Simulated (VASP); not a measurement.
Here is a VASP 6.6.1 calculation.

Contents of INCAR:

```
SYSTEM = Mo8AsS15
  PREC = Accurate
  ENCUT = 520
  EDIFF = 1E-6
  ISMEAR = -1
  SIGMA = 0.01
  LREAL = Auto
  LASPH = .True.
  NELM = 60
  ALGO = Normal
  ISIF = 2
  LWAVE = .False.
  LCHARG = .False.
  GGA = PE
  IBRION = 2
  NSW = 60
  EDIFFG = -0.03
  NELECT = 208.0
  LUSENCCL = .False.
```

File KPOINTS:

```
Automatic mesh
0
Gamma
  4 4 2
  0 0 0
```

The input POSCAR:

```
Mo8AsS15
1.0
    6.3380000000      0.0000000000      0.0000000000
   -3.1690000000      5.4888690092      0.0000000000
    0.0000000000      0.0000000000     12.3240000000
Mo As S
8 1 15
Direct
    0.1666666666      0.3333333334      0.2500000000
    0.1666666666      0.8333333334      0.2500000000
    0.6666666666      0.3333333334      0.2500000000
    0.6666666666      0.8333333334      0.2500000000
    0.3333333334      0.1666666666      0.7500000000
    0.3333333334      0.6666666666      0.7500000000
    0.8333333334      0.1666666666      0.7500000000
    0.8333333334      0.6666666666      0.7500000000
    0.1666666666      0.3333333334      0.6230000000
    0.1666666666      0.8333333334      0.6230000000
    0.6666666666      0.3333333334      0.6230000000
    0.6666666666      0.8333333334      0.6230000000
    0.3333333334      0.1666666666      0.1230000000
    0.3333333334      0.6666666666      0.1230000000
    0.8333333334      0.1666666666      0.1230000000
    0.8333333334      0.6666666666      0.1230000000
    0.1666666666      0.3333333334      0.8770000000
    0.1666666666      0.8333333334      0.8770000000
    0.6666666666      0.3333333334      0.8770000000
    0.6666666666      0.8333333334      0.8770000000
    0.3333333334      0.1666666666      0.3770000000
    0.3333333334      0.6666666666      0.3770000000
    0.8333333334      0.1666666666      0.3770000000
    0.8333333334      0.6666666666      0.3770000000
```

Potentials or basis: VASP PAW PBE potentials, release 64 (Mo_sv, As, S).

Run with:

```bash
$ cat potpaw_PBE.64/Mo_sv/POTCAR potpaw_PBE.64/As/POTCAR potpaw_PBE.64/S/POTCAR > POTCAR
$ mpirun -np 1 vasp_std > vasp.out
```

Q: Estimate the energy gained by relaxing.

A: 14.8 meV/atom.

The path:
```
step  energy change (eV)  largest force (eV/Å)  pressure (GPa)
   1              0.0000                3.5034            8.31
   2             -0.1829                1.6971            7.34
   3             -0.2873                0.7227            7.57
   4             -0.3463                0.2955            7.15
   5             -0.3474                0.3773            7.10
   6             -0.3538                0.1149            7.12
   7             -0.3546                0.0696            7.11
   8             -0.3556                0.0354            7.19
   9             -0.3558                0.0299            7.23
```

Caveat: the cell carries a net charge on a neutralising background, which shifts energy and pressure; the cell is charged against a uniform background, so pressure and absolute levels hang on convention.

Run time: the PBE relaxation behind this (24 atoms in its input) needed 18 min of wall time on one NVIDIA H100 GPU, with one MPI rank of AMD EPYC 7R13 (Zen 3). The host and GPU were shared, so the time is rough.
